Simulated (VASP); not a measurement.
Here is a VASP 6.6.1 calculation.

INCAR

```
SYSTEM = Ag
PREC = Accurate
ENCUT = 400
EDIFF = 1E-6
ISMEAR = 0
SIGMA = 0.005
LREAL = .False.
LASPH = .True.
NELM = 200
ALGO = Normal
ISIF = 2
LWAVE = .False.
LCHARG = .False.
ISPIN = 2
MAGMOM = 0.5
LORBIT = 11
LMAXMIX = 4
GGA = PE
IVDW = 12
NBANDS = 16
GGA_COMPAT = .False.
NELMDL = -8
```

File KPOINTS:

```
regular mesh
0
Gamma
  1 1 1
  0 0 0
```

POSCAR

```
Ag
1.0
   10.5000000000      0.0000000000      0.0000000000
    0.0000000000     11.0000000000      0.0000000000
    0.0000000000      0.0000000000     11.5000000000
Ag
1
Direct
    0.5000000000      0.5045454500      0.5000000000
```

Potentials or basis: VASP PAW PBE potentials, release 64 (Ag).

Launch:

```sh
$ cat potpaw_PBE.64/Ag/POTCAR > POTCAR
$ mpirun -np 1 vasp_gam > vasp.out
```

Q: Predict the site moments.

A: Ag +0.34 μB.

Q: What does it give for the gap between the frontier levels?

A: 0.77 eV.

Time and hardware: the PBE+D3(BJ) single point behind this took 3.8 min on one MPI rank of Intel Xeon 8481C. The host was shared, so the time is rough.
